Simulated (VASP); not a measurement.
The system is LiF.

```
CELL_PARAMETERS angstrom
0.00000 2.03353 2.03353
2.03353 0.00000 2.03353
2.03353 2.03353 0.00000
ATOMIC_POSITIONS crystal
Li 0.00000 0.00000 0.00000
F 0.50000 0.50000 0.50000
```

| Quantity | Value |
| --- | --- |
| Program | VASP 6.6.1 |
| Task | relaxation of cell and atoms |
| Functional | LDA |
| Potentials or basis | VASP PAW LDA potentials, release 64 (Li_sv, F) |
| Cutoff | 750 eV |
| k mesh | 10 × 10 × 10 |
| Occupations | gaussian, width 0.02 eV |
| Spin | no spin polarisation |

At the start: pressure -8.5 GPa; volume 8.41 Å³/atom.

Q: How do energy, volume and symmetry change on relaxing?

A: Over 4 steps the energy falls by 28.4 meV/atom and the volume is 7.44 Å³/atom (-11.5 %); space group Fm-3m (No. 225, to 0.1 Å) before and after.

The path:
```
step  energy change (eV)  largest force (eV/Å)  pressure (GPa)  volume (Å³)
   1              0.0000                0.0000           -8.53        16.82
   2             -0.0441                0.0000           -4.51        15.75
   3             -0.0567                0.0000           -0.51        14.98
   4             -0.0569                0.0000            0.03        14.88
```

Final structure:
```
Li F
1.0
     0.00000    1.95238    1.95238
     1.95238    0.00000    1.95238
     1.95238    1.95238    0.00000
Li F
1 1
Direct
  0.00000 0.00000 0.00000
  0.50000 0.50000 0.50000
```

Timing: the LDA cell relaxation behind this (2 atoms in its input) took 48 s of wall time on one MPI rank of Intel Xeon 8481C. The command was `mpirun -np 1 vasp_std > vasp.out`. The host was shared, so the time is rough.
